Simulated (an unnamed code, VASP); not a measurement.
TePb: VASP beside the unnamed code

```
Pb Te
1.0
     5.49841    0.00000    0.00000
    -2.74920    4.76176    0.00000
     0.00000    0.00000    6.57536
Pb Te
2 2
Cartesian
  0.0000 3.1745 -0.4079
  2.7492 1.5873 2.8797
  0.0000 3.1745 2.8737
  2.7492 1.5873 6.1614
```

Alike in both runs: task single point; functional PBE; k mesh 6 × 6 × 4; no spin polarisation.

```csv
,VASP,unnamed code
version,VASP 6.6.1,unnamed code
potentials or method,"VASP PAW PBE potentials, release 64 (Pb_d, Te)","plane waves, PAW"
plane-wave cutoff (eV),520,420
occupations,"gaussian, width 0.01 eV",fixed
valence electrons in the cell,40,60
```

```tsv
	VASP	unnamed code	unnamed code less VASP
gap on the k mesh at the Fermi level (eV)	1.13	1.12	-0.001
pressure (GPa)	0.5	0.6	+0.03
traceless stress, the component that is largest in VASP (GPa)	0.07	0.07	0.000
```

VASP's potentials hold 40 valence electrons a cell and the unnamed code's 60, so a difference there can come from the potentials and not from the codes.

Spin-orbit coupling is off throughout.

How long it took:

- unnamed code: 6.8 s of wall time on 2 threads of an Arm Neoverse V1, started by `dft run input.yaml --threads 2 --pin off --max-ram 2764MiB --backend cpu --events-out ev --progress --plain --runs-dir out`.

Each time is that of a single run on a host shared with other jobs, which can slow it. A run may also have computed things that aren't shown. The unnamed code was a development build. These times show the scale of the cost.
